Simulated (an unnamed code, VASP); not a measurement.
## One calculation of SnS, two programs

```
Sn S
1.0
    11.32000    0.00000    0.00000
     0.00000    4.05000    0.00000
     0.00000    0.00000    4.32684
Sn S
4 4
Direct
  0.12046 0.25000 0.11906
  0.37954 0.75000 0.61906
  0.62046 0.25000 0.38094
  0.87954 0.75000 0.88094
  0.85147 0.25000 0.47674
  0.64853 0.75000 0.97674
  0.35147 0.25000 0.02326
  0.14853 0.75000 0.52326
```

Change from the starting cell: z stretched by +2 %, ions relaxed.

Alike in both runs: functional PBE; k mesh 4 × 11 × 10; occupations fermi-dirac, width 0.02 eV; no spin polarisation.

The unnamed code relaxed the structure, and its values are those at the end. VASP's run is a single point on that final structure, the one shown.

```csv
,VASP,unnamed code
version,VASP 6.6.1,unnamed code
potentials or method,"VASP PAW PBE potentials, release 64 (Sn_d, S)","plane-wave PAW, scalar-relativistic"
plane-wave cutoff (eV),500,420
valence electrons in the cell,80,80
```

The unnamed code gave:

* gap on the k mesh at the Fermi level (eV): 1.01
* pressure (GPa): 0.8
* rms of the force components (eV/Å): 0.001

Task: Which values does VASP return?

Result: gap on the k mesh at the Fermi level (eV): 1.02; pressure (GPa): 0.7; rms of the force components (eV/Å): 0.004.

The unnamed code's warnings: stress scf threshold loose.

Time and hardware:

- unnamed code: 194 s of wall time on 1 thread of an Intel Xeon Platinum 8488C (Sapphire Rapids), started by `dft run input.yaml --threads 1 --pin off --max-ram 3072MiB --backend cpu --events-out ev --progress --plain --runs-dir out`.

Each time is that of a single run on a host shared with other jobs, which can slow it. The unnamed code's time covers its whole relaxation, of 5 steps. The unnamed code was a development build.
